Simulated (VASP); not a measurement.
HfZr2Te6: single point with PBE

Crystal: HfZr2Te6.

```
Zr Hf Te
1.0
     3.44682    1.99002    7.10349
    -3.44682    1.99002    7.10349
     0.00000   -3.98004    7.10349
Zr Hf Te
2 1 6
Direct
  0.33331 0.33331 0.33331
  0.66669 0.66669 0.66669
  0.00000 0.00000 0.00000
  0.91612 0.58494 0.24739
  0.58494 0.24739 0.91612
  0.24739 0.91612 0.58494
  0.41506 0.75261 0.08388
  0.08388 0.41506 0.75261
  0.75261 0.08388 0.41506
```

```yaml
Program: VASP 6.6.1
Task: single point
Functional: PBE
Potentials_or_basis: VASP PAW PBE potentials, release 64 (Zr_sv, Hf_pv, Te)
Cutoff: 520 eV
k_mesh: 6 × 6 × 6
Occupations: gaussian, width 0.1 eV
Spin: no spin polarisation
```

The pressure is 0.0 GPa and the largest force is 0.017 eV/Å. The band gap on the k mesh is zero (bands 35 and 36 overlap by 0.60 eV).

Forces on the atoms (eV/Å):
```
Zr   0.000  0.000  0.000
Zr   0.000  0.000  0.000
Hf   0.000  0.000  0.000
Te  -0.009  0.015  0.002
Te   0.017  0.000  0.002
Te  -0.009 -0.015  0.002
Te  -0.017  0.000 -0.002
Te   0.009 -0.015 -0.002
Te   0.009  0.015 -0.002
```

Levels at points of the mesh, in eV from the Fermi level:
```tsv
k point	band 33	band 34	band 35	band 36	band 37	band 38
(0.00, 0.00, 0.00)	-0.21	0.45	0.45	0.68	0.77	0.77
(0.50, 0.00, 0.00)	-0.90	-0.85	-0.80	-0.15	0.75	0.91
(0.50, 0.50, 0.00)	-1.11	-1.05	-1.04	0.09	0.86	1.02
(0.50, 0.50, 0.50)	-1.97	0.32	0.32	0.76	0.76	1.15
```

Wall time 30 min on 1 thread of Intel Xeon 8259CL, with other jobs on the host, peak memory 0.84 GiB.

Caveat: spin-orbit coupling is left out, which moves the levels of the heavy elements.
